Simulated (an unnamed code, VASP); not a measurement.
Two plane-wave programs on KRbF2

```
CELL_PARAMETERS angstrom
1.89337 1.09314 6.21570
-1.89337 1.09314 6.21570
0.00000 -2.18628 6.21570
ATOMIC_POSITIONS crystal
K 0.00000 0.00000 0.00000
Rb 0.50000 0.50000 0.50000
F 0.25488 0.25488 0.25488
F 0.74512 0.74512 0.74512
```

Alike in both runs: task single point; functional r2SCAN; k mesh 6 × 6 × 6; no spin polarisation.

```csv
,VASP,unnamed code
version,VASP 6.6.1,unnamed code
potentials or method,"VASP PAW PBE potentials, release 64 (K_sv, Rb_sv, F)","plane waves, PAW"
plane-wave cutoff (eV),520,500
occupations,"gaussian, width 0.01 eV",fixed
valence electrons in the cell,32,32
```

The unnamed code gave:

| Item | Value |
| --- | --- |
| gap on the k mesh at the Fermi level (eV) | 6.96 |
| pressure (GPa) | 2.4 |
| rms of the force components (eV/Å) | 0.015 |

Task: Estimate VASP's values.

Result: gap on the k mesh at the Fermi level (eV): 6.95; pressure (GPa): 2.4; rms of the force components (eV/Å): 0.015.

VASP's potentials were made for PBE, not for r2SCAN. Atom by atom the forces differ by 0.000 eV/Å (rms over components).

Time and hardware:

- unnamed code: 4.2 s of wall time on 2 threads of an Arm Neoverse V1, started by `dft run input.yaml --threads 2 --pin off --max-ram 2764MiB --backend cpu --events-out ev --progress --plain --runs-dir out`.

Each run was timed once on a shared host, so it is rough. A time includes anything else that the run computed. The unnamed code was a development build. These times show the scale of the cost.
